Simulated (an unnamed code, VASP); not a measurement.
**One calculation of Na2S, two programs**

File POSCAR:

```
Na2S
1.0
    0.0000000000      3.1895213700      3.1895213700
    3.1895213700      0.0000000000      3.1895213700
    3.1895213700      3.1895213700      0.0000000000
Na S
2 1
Direct
    0.2500000000      0.2500000000      0.2500000000
    0.7500000000      0.7500000000      0.7500000000
    0.0000000000      0.0000000000      0.0000000000
```

Contents of INCAR.step1:

```
ALGO = Normal
EDIFF = 1E-5
EDIFFG = -0.01
ENCUT = 500
GGA = PE
GGA_COMPAT = False
IBRION = 2
ISMEAR = -1
LASPH = True
LCHARG = False
LREAL = False
LWAVE = True
NELM = 120
NELMIN = 4
NSW = 100
PREC = Accurate
SIGMA = 0.02
```

File INCAR.step2:

```
ALGO = Normal
EDIFF = 1E-7
EDIFFG = -0.01
ENCUT = 500
GGA_COMPAT = False
IBRION = 2
ISIF = 2
ISMEAR = -1
ISTART = 1
LASPH = True
LCHARG = False
LMIXTAU = True
LREAL = False
LWAVE = False
METAGGA = R2SCAN
NELM = 120
NELMIN = 4
NSW = 50
PREC = Accurate
SIGMA = 0.02
```

Contents of KPOINTS:

```
k-points
0
Gamma
  8 8 8
```

Input for the unnamed code:

```yaml
crystal:
  lattice:
    - [0.0, 3.18952137, 3.18952137]
    - [3.18952137, 0.0, 3.18952137]
    - [3.18952137, 3.18952137, 0.0]
  atoms:
    - { symbol: Na, position: [0.25, 0.25, 0.25] }
    - { symbol: Na, position: [0.75, 0.75, 0.75] }
    - { symbol: S, position: [0.0, 0.0, 0.0] }
  symmetry: { tolerance: 0.0003 }
hamiltonian:
  xc: r2scan
  pseudopotentials: { kind: paw, paw: { folder: soft_1 } }
basis:
  ecutwfc: 500
magnetization:
  spin_polarized: false
scf:
  occupations: { method: fermi_dirac, width: 0.02 }
kpoints:
  mp_grid: { grid: [8, 8, 8], shift: [0, 0, 0] }
  band_path:
    path:
      - [0.0, 0.0, 0.0]
      - [0.5, 0.0, 0.5]
      - [0.625, 0.25, 0.625]
      - [0.375, 0.375, 0.75]
      - [0.0, 0.0, 0.0]
      - [0.5, 0.5, 0.5]
      - [0.5, 0.25, 0.75]
      - [0.5, 0.0, 0.5]
    npoints: 10
output:
  forces: true
  stress: true
  eigenvalues: true
  write_potential: true
  elf: true
  volumetric_format: npy
  dos: { e_range: [-12, 8], de: 0.05 }
relax:
  max_steps: 30
```

Alike in both runs: task relaxation of the atoms; functional r2SCAN; k mesh 8 × 8 × 8; occupations fermi-dirac, width 0.02 eV; no spin polarisation.

|  | VASP | unnamed code |
| --- | --- | --- |
| version | VASP 6.6.1 | unnamed code |
| potentials or method | VASP PAW PBE potentials, release 64 (Na_pv, S) | PAW plane waves |
| plane-wave cutoff (eV) | 500 | 500 |
| valence electrons in the cell | 20 | 24 |

VASP gave:

```
gap on the k mesh at the Fermi level, each at its own relaxed structure (eV) : 3.34
```

**Question.** Estimate the unnamed code's values.

**Answer.** gap on the k mesh at the Fermi level, each at its own relaxed structure (eV): 3.31.

VASP's potentials were made for PBE, not for r2SCAN. VASP's potentials hold 20 valence electrons a cell and the unnamed code's 24, so a difference there can come from the potentials and not from the codes. The unnamed code's warnings: stress scf threshold loose.

Noted on VASP's run: the relaxation stopped at its first step, so nothing moved.

Time and hardware:

- unnamed code: 7.9 s of wall time on 2 threads of an Arm Neoverse V1, started by `dft run input.yaml --threads 2 --pin off --max-ram 5632MiB --backend cpu --events-out ev --progress --plain --runs-dir out`.

Each time is that of a single run on a shared host, so it is rough. The unnamed code's time covers its whole relaxation. The unnamed code was a development build.
